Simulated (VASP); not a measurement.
# Ti7Al24 (a cell with a defect) in VASP: single point with PBEsol

Aim: the single point of Ti7Al24 (a cell with a defect) with PBEsol.

Everything below comes from runs of VASP 6.6.1. Logs are shortened: lines on timing, memory, paths and dates and some standing lists are left out, and cuts for length are marked.

**1. The cell of the first run**

The cell holds a defect, 31 atoms: a = 7.690 Å, b = 7.690 Å, c = 8.624 Å, α = 90.00°, β = 90.00°, γ = 90.00°.

**2. Single point, PBEsol**

The input, INCAR:

```
SYSTEM = Ti7Al24
PREC     = Accurate       ! precision mode
ENCUT    = 400            ! plane-wave cutoff, eV
EDIFF    = 1E-6           ! SCF threshold, eV
ISMEAR   = 1              ! smearing method
SIGMA    = 0.1            ! smearing width, eV
LREAL    = Auto         
LASPH    = .True.         ! aspherical terms in the spheres
NELM     = 120            ! most SCF steps
ALGO     = Normal         ! electronic algorithm
ISIF     = 2              ! what is computed and relaxed
LWAVE    = .False.        ! write WAVECAR
LCHARG   = .True.         ! write CHGCAR
GGA      = PS             ! functional
LELF     = .True.         ! ELF
LVHAR    = .True.       
NBANDS   = 99             ! bands
GGA_COMPAT= .False.
```

The input, KPOINTS:

```
regular mesh
0
Gamma
  2 2 2
  0 0 0
```

The input, POSCAR:

```
Ti7Al24
1.0
    7.6895028900      0.0000000000      0.0000000000
    0.0000000000      7.6895028900      0.0000000000
    0.0000000000      0.0000000000      8.6237151200
Ti Al
7 24
Direct
    0.0022618200     -0.0037917800     -0.0001712600
    0.0022746700      0.5010299200     -0.0001739000
    0.2499059100      0.2485632600      0.4997835800
    0.4975349000     -0.0038196500     -0.0001730600
    0.7498538200      0.2485346700      0.4997713300
    0.4975064400      0.5010259600     -0.0001589500
    0.7498911600      0.7485803600      0.4998095800
    0.0114633900     -0.0130250100      0.4998111000
    0.2499063800      0.2486211800     -0.0001776900
   -0.0011560200      0.2486139700      0.2505417100
    0.2498389500      0.0041104500      0.7527205300
   -0.0011453600      0.2486402400      0.7490778000
    0.2498803900      0.0041181000      0.2468929600
    0.0115077900      0.5101769000      0.4998277300
    0.2498936100      0.7486247900     -0.0001850700
   -0.0055426600      0.7485773200      0.2469164500
    0.2499181400      0.4931258300      0.7527760700
   -0.0055760700      0.7486143900      0.7527451800
    0.2499002600      0.4930545300      0.2468843300
    0.4883386800     -0.0130864700      0.4998195300
    0.7498928000      0.2486199500     -0.0001894400
    0.5009502700      0.2485482000      0.2505423300
    0.7498775500     -0.0003336900      0.7490806000
    0.5009067700      0.2485646400      0.7490678300
    0.7499221900     -0.0004000000      0.2505425000
    0.4882685900      0.5101631400      0.4997931100
    0.7499092300      0.7486024500     -0.0002029200
    0.5053472600      0.7486079600      0.2469098400
    0.7498636300      0.4975508500      0.7490944900
    0.5053670400      0.7486088500      0.7527222500
    0.7498856200      0.4975798400      0.2505390300
```

Potentials or basis: VASP PAW PBE potentials, release 64 (Ti_sv, Al).

Command:

```sh
$ cat potpaw_PBE.64/Ti_sv/POTCAR potpaw_PBE.64/Al/POTCAR > POTCAR
$ mpirun -np 1 vasp_std > vasp.out
```

OUTCAR:

```text
SYSTEM = Ti7Al24
   PREC = Accurate
   ENCUT = 400
   EDIFF = 1E-6
   ISMEAR = 1
   LREAL = Auto
   LASPH = .True.
   NELM = 120
   ISIF = 2
   GGA = PS

 ion  position               nearest neighbor table
   1  0.002  0.996  1.000-  15 2.69  27 2.72   9 2.72  21 2.74  18 2.86  13 2.86  11 2.86  16 2.86
                            25 2.91  10 2.91  23 2.91  12 2.91
   2  0.002  0.501  1.000-  15 2.69  27 2.72   9 2.72  21 2.74  16 2.86  18 2.86  19 2.86  17 2.86
                            31 2.91  10 2.91  12 2.91  29 2.91
   3  0.250  0.249  0.500-  26 2.72  14 2.72   8 2.72  20 2.72  13 2.88  19 2.88  11 2.88  17 2.88
                            22 2.89  24 2.89  10 2.89  12 2.89
   4  0.498  0.996  1.000-  15 2.69  27 2.72   9 2.72  21 2.74  28 2.86  30 2.86  13 2.86  11 2.86
                            22 2.91  23 2.91  25 2.91  24 2.91
   5  0.750  0.249  0.500-  20 2.84   8 2.84  26 2.84  14 2.85  22 2.88  25 2.88  23 2.88  10 2.88
                            24 2.88  31 2.88  12 2.88  29 2.88
   6  0.498  0.501  1.000-  15 2.69  27 2.72   9 2.72  21 2.74  19 2.86  28 2.86  17 2.86  30 2.86
                            31 2.91  29 2.91  22 2.91  24 2.91
   7  0.750  0.749  0.500-  20 2.72   8 2.72  14 2.72  26 2.72  30 2.88  28 2.88  16 2.88  18 2.88
                            31 2.89  25 2.89  29 2.89  23 2.89
   8  0.011  0.987  0.500-   7 2.72   3 2.72   5 2.84  16 2.85  11 2.85  18 2.85  13 2.85  25 2.95
                            23 2.95  10 2.95  12 2.95
   9  0.250  0.249  1.000-   6 2.72   2 2.72   1 2.72   4 2.72  19 2.84  17 2.84  13 2.84  11 2.84
[... 31 lines left out ...]
  25  0.750  1.000  0.251-  16 2.69  28 2.69  22 2.71  10 2.71   5 2.88  21 2.89   7 2.89  27 2.90
                             1 2.91   4 2.91   8 2.95  20 2.95
  26  0.488  0.510  0.500-   3 2.72   7 2.72   5 2.84  19 2.85  28 2.85  17 2.85  30 2.85  22 2.95
                            31 2.95  24 2.95  29 2.95
  27  0.750  0.749  1.000-   2 2.72   4 2.72   1 2.72   6 2.72  18 2.84  30 2.84  16 2.84  28 2.84
                            25 2.90  29 2.90  31 2.90  23 2.90
  28  0.505  0.749  0.247-  25 2.69  31 2.69  13 2.78  19 2.78  27 2.84  20 2.85  26 2.85   6 2.86
                             4 2.86   7 2.88  15 2.90
  29  0.750  0.498  0.749-  30 2.69  18 2.70  12 2.71  24 2.71   5 2.88  21 2.89   7 2.89  27 2.90
                             6 2.91   2 2.91  26 2.95  14 2.95
  30  0.505  0.749  0.753-  29 2.69  23 2.69  17 2.78  11 2.78  27 2.84  20 2.85  26 2.85   4 2.86
                             6 2.86   7 2.88  15 2.90
  31  0.750  0.498  0.251-  28 2.69  16 2.69  10 2.71  22 2.71   5 2.88  21 2.89   7 2.89  27 2.90
                             6 2.91   2 2.91  26 2.95  14 2.95

  LATTYP: Found a simple tetragonal cell.
 ALAT       =     7.6895028900
 C/A-ratio  =     1.1214918888

  Lattice vectors:

 A1 = (   7.6895028900,   0.0000000000,   0.0000000000)
 A2 = (   0.0000000000,   7.6895028900,   0.0000000000)
 A3 = (   0.0000000000,   0.0000000000,   8.6237151200)

Analysis of symmetry for initial positions (statically):
=====================================================================
 Subroutine PRICEL returns:
 Original cell was already a primitive cell.

 Routine SETGRP: Setting up the symmetry group for a
 simple tetragonal supercell.

 Subroutine GETGRP returns: Found  1 space group operations
 (whereof  1 operations were pure point group operations)
 out of a pool of 16 trial point group operations.

The static configuration has the point symmetry C_1 .

Analysis of symmetry for dynamics (positions and initial velocities):
=====================================================================
 Subroutine PRICEL returns:
 Original cell was already a primitive cell.

 Routine SETGRP: Setting up the symmetry group for a
 simple tetragonal supercell.

 Subroutine GETGRP returns: Found  1 space group operations
 (whereof  1 operations were pure point group operations)
 out of a pool of 16 trial point group operations.

The dynamic configuration has the point symmetry C_1 .

 Subroutine INISYM returns: Found  1 space group operations
 (whereof  1 operations are pure point group operations),
 and found     1 'primitive' translations

----------------------------------------------------------------------------------------

                                     Primitive cell

  volume of cell :     509.9069

  direct lattice vectors                    reciprocal lattice vectors
     7.689502890  0.000000000  0.000000000     0.130047418  0.000000000  0.000000000
     0.000000000  7.689502890  0.000000000     0.000000000  0.130047418  0.000000000
     0.000000000  0.000000000  8.623715120     0.000000000  0.000000000  0.115959304

  length of vectors
     7.689502890  7.689502890  8.623715120     0.130047418  0.130047418  0.115959304

  position of ions in fractional coordinates (direct lattice)
     0.002261820  0.996208220  0.999828740
     0.002274670  0.501029920  0.999826100
     0.249905910  0.248563260  0.499783580
     0.497534900  0.996180350  0.999826940
     0.749853820  0.248534670  0.499771330
     0.497506440  0.501025960  0.999841050
[... 23 lines left out ...]
     0.505367040  0.748608850  0.752722250
     0.749885620  0.497579840  0.250539030

  ion indices of the primitive-cell ions
   primitive index   ion index
                 1           1
                 2           2
                 3           3
                 4           4
                 5           5
                 6           6
[... 23 lines left out ...]
                30          30
                31          31

----------------------------------------------------------------------------------------

 KPOINTS: regular mesh

Automatic generation of k-mesh.
 Grid dimensions read from file:
 generate k-points for:    2    2    2

 Generating k-lattice:

  Cartesian coordinates                     Fractional coordinates (reciprocal lattice)
     0.065023709  0.000000000  0.000000000     0.500000000  0.000000000  0.000000000
     0.000000000  0.065023709  0.000000000     0.000000000  0.500000000  0.000000000
     0.000000000  0.000000000  0.057979652     0.000000000  0.000000000  0.500000000

  Length of vectors
     0.065023709  0.065023709  0.057979652

  Shift w.r.t. Gamma in fractional coordinates (k-lattice)
     0.000000000  0.000000000  0.000000000

 Subroutine IBZKPT returns following result:
 ===========================================

 Found      8 irreducible k-points:

 Following reciprocal coordinates:
            Coordinates               Weight
  0.000000  0.000000  0.000000      1.000000
  0.500000  0.000000  0.000000      1.000000
  0.000000  0.500000  0.000000      1.000000
  0.500000  0.500000  0.000000      1.000000
  0.000000  0.000000  0.500000      1.000000
  0.500000  0.000000  0.500000      1.000000
  0.000000  0.500000  0.500000      1.000000
  0.500000  0.500000  0.500000      1.000000
   k-points           NKPTS =      8   k-points in BZ     NKDIM =      8   number of bands    NBANDS=     99
   number of dos      NEDOS =    301   number of ions     NIONS =     31
   total plane-waves  NPLWV = 140000
   dimension x,y,z NGX =    50 NGY =   50 NGZ =   56
   dimension x,y,z NGXF=   100 NGYF=  100 NGZF=  112
   ions per type =               7  24
   NGX,Y,Z   is equivalent  to a cutoff of  10.81, 10.81, 10.80 a.u.
   NGXF,Y,Z  is equivalent  to a cutoff of  21.62, 21.62, 21.59 a.u.
 SYSTEM =  Ti7Al24
   PREC   = accura    normal or accurate (medium, high low for compatibility)
   ISTART =      0    job   : 0-new  1-cont  2-samecut
   ICHARG =      2    charge: 1-file 2-atom 10-const
   ISPIN  =      1    spin polarized calculation?
   LNONCOLLINEAR =      F non collinear calculations
   LSORBIT =      F    spin-orbit coupling
   LASPH  =      T    aspherical Exc in radial PAW
   ENCUT  =  400.0 eV  29.40 Ry    5.42 a.u.  12.54 12.54 14.06*2*pi/ulx,y,z
   NELM   =    120;   NELMIN=  2; NELMDL= -5     # of ELM steps
   EDIFF  = 0.1E-05   stopping-criterion for ELM
   LREAL  =      T    real-space projection
   EDIFFG = 0.1E-04   stopping-criterion for IOM
   NSW    =      0    number of steps for IOM
   IBRION =     -1    ionic relax: 0-MD 1-quasi-New 2-CG
   NFREE  =      0    steps in history (QN), initial steepest desc. (CG)
   ISIF   =      2    stress and relaxation
   ISYM   =      2    0-nonsym 1-usesym 2-fastsym
   POTIM  = 0.5000    time-step for ionic-motion
   TEBEG  =    0.0;   TEEND  =   0.0 temperature during run
   PSTRESS=    0.0 pullay stress
   NELECT =     156.0000    total number of electrons
   NUPDOWN=      -1.0000    fix difference up-down
   EMIN   =  10.00;   EMAX   =-10.00  energy-range for DOS
   EFERMI =   0.00;   METHOD = LEGACY
   ISMEAR =     1;   SIGMA  =   0.10  broadening in eV -4-tet -1-fermi 0-gaus
   EFERMI_NEDOS =   21; number of points for ismear=-14 and -15
   IALGO  =     38    algorithm
   IMIX   =      4    mixing-type and parameters
     AMIX     =   0.40;   BMIX     =  1.00
     AMIX_MAG =   1.60;   BMIX_MAG =  1.00
  volume/ion in A,a.u.               =      16.45       111.00
  Fermi-wavevector in a.u.,A,eV,Ry     =   1.103111  2.084578 16.556315  1.216855
  Thomas-Fermi vector in A             =   2.239565
   LORBIT       =      0    0 simple, 1 ext, 2 COOP (PROOUT), +10 PAW based schemes
   GGA     = PS    functional components
   LHFCALC =     F    Hartree Fock is set to
   AEXX    =    0.0000 exact exchange contribution
   IVDW    =     0    specifies the selected vdW correction
   LEPSILON=     F    determine dielectric tensor
   LRPA    =     F    only Hartree local field effects (RPA)
 non-spin polarized calculation
 Methfessel and Paxton  Order N= 1 SIGMA  =   0.10
  energy-cutoff  :      400.00
  volume of cell :      509.91
 maximum number of plane-waves:      9288
   NGX = 25   NGY = 25   NGZ = 29

 number of electron     156.0000011 magnetization

 Free energy of the ion-electron system (eV)
  ---------------------------------------------------
  ext. energy  EPLUGINS =         0.00000000
  ---------------------------------------------------
  free energy    TOTEN  =      -166.74740610 eV

  energy without entropy =     -166.76405860  energy(sigma->0) =     -166.75295693

 E-fermi :   7.6697     XC(G=0): -10.6052

 val. band max:        7.6195701611   @ k =   0.0000   0.5000   0.5000
 cond. band min:       7.6801471942   @ k =   0.5000   0.5000   0.0000
 fundamental gap:      0.0605770331
 Fermi energy:         7.6697409436

 k-point     1 :       0.0000    0.0000    0.0000
  band No.  band energies     occupation
      1     -48.6671      2.00000
      2     -48.5314      2.00000
      3     -48.5304      2.00000
      4     -48.5297      2.00000
      5     -48.5288      2.00000
      6     -48.3513      2.00000
[... 733 lines left out ...]
     89       9.3689     -0.00000
     90       9.3874     -0.00000
 [bands above 90 left out]

------------------------ aborting loop because EDIFF is reached ----------------------------------------

  FORCE on cell =-STRESS in cart. coord.  units (eV):
  Direction    XX          YY          ZZ          XY          YZ          ZX
  --------------------------------------------------------------------------------------
  -------------------------------------------------------------------------------------
  Total       -7.5748595     -7.5828279    -11.5929034     -0.0015286      0.0023593      0.0004007
  in kB      -23.8009468    -23.8259844    -36.4260325     -0.0048032      0.0074131      0.0012589
  external PRESSURE =     -28.0176546 kB  Pullay stress =       0.0000000 kB

 VOLUME and BASIS-vectors are now :
 -----------------------------------------------------------------------------
  energy-cutoff  :      400.00
  volume of cell :      509.91
      direct lattice vectors                 reciprocal lattice vectors
     7.689502890  0.000000000  0.000000000     0.130047418  0.000000000  0.000000000
     0.000000000  7.689502890  0.000000000     0.000000000  0.130047418  0.000000000
     0.000000000  0.000000000  8.623715120     0.000000000  0.000000000  0.115959304

 POSITION                                       TOTAL-FORCE (eV/Angst)
 -----------------------------------------------------------------------------------
      0.01739      7.66035      8.62224         0.017548     -0.013187     -0.001835
      0.01749      3.85267      8.62222         0.014767      0.012486     -0.000520
      1.92165      1.91133      4.30999        -0.000551     -0.001226      0.002563
      3.82580      7.66013      8.62222        -0.018577     -0.011672     -0.002172
      5.76600      1.91111      4.30989         0.001737      0.002359      0.003166
      3.82558      3.85264      8.62234        -0.013511      0.014307     -0.002039
[... 23 lines left out ...]
      3.88602      5.75643      6.49126         0.020101      0.000037      0.040548
      5.76625      3.82614      2.16058        -0.000185      0.010206     -0.002450
 -----------------------------------------------------------------------------------
    total drift:                               -0.000031      0.002061     -0.000941

  FREE ENERGIE OF THE ION-ELECTRON SYSTEM (eV)
  ---------------------------------------------------
  free  energy   TOTEN  =      -166.7474061019 eV

  energy  without entropy=     -166.7640586003  energy(sigma->0) =     -166.75295693
```

It took 7.5 min on 1 thread of Oxide Virtual Turin-like, shared host; peak memory 0.41 GiB.

Results:

```
Free energy            : -166.7474 eV
Pressure               : -2.8 GPa
Largest force          : 0.046 eV/Å
Band gap on the k mesh : zero (bands 78 and 79 overlap by 0.67 eV)
```

Forces in eV/Å, atoms in the order of the input:
```
Ti   0.018 -0.013 -0.002
Ti   0.015  0.012 -0.001
Ti  -0.001 -0.001  0.003
Ti  -0.019 -0.012 -0.002
Ti   0.002  0.002  0.003
Ti  -0.014  0.014 -0.002
Ti   0.001 -0.002  0.000
Al  -0.021  0.024  0.000
Al   0.000 -0.001  0.000
Al   0.009 -0.002 -0.003
Al   0.003  0.018  0.040
Al   0.010 -0.002  0.003
Al   0.000  0.018 -0.040
Al  -0.024 -0.022  0.000
Al   0.000  0.001  0.001
Al  -0.021  0.000 -0.040
Al  -0.001 -0.020  0.038
Al  -0.021 -0.001  0.039
Al   0.000 -0.017 -0.039
Al   0.019  0.026  0.000
Al   0.000  0.001  0.001
Al  -0.009  0.000 -0.003
Al   0.001 -0.012  0.003
Al  -0.010  0.000  0.003
Al  -0.001 -0.011 -0.003
Al   0.024 -0.021  0.000
Al  -0.001  0.001  0.001
Al   0.021 -0.001 -0.041
Al   0.001  0.011  0.002
Al   0.020  0.000  0.041
Al   0.000  0.010 -0.002
```

Caveat: the k points lie up to 0.41 Å⁻¹ apart, too coarse for converged energies and pressures of a metal; the PAW data sets were made with another functional, which shifts forces and pressure a little.

The gap in the log of VASP goes by the Fermi energy; the results here count the filled bands.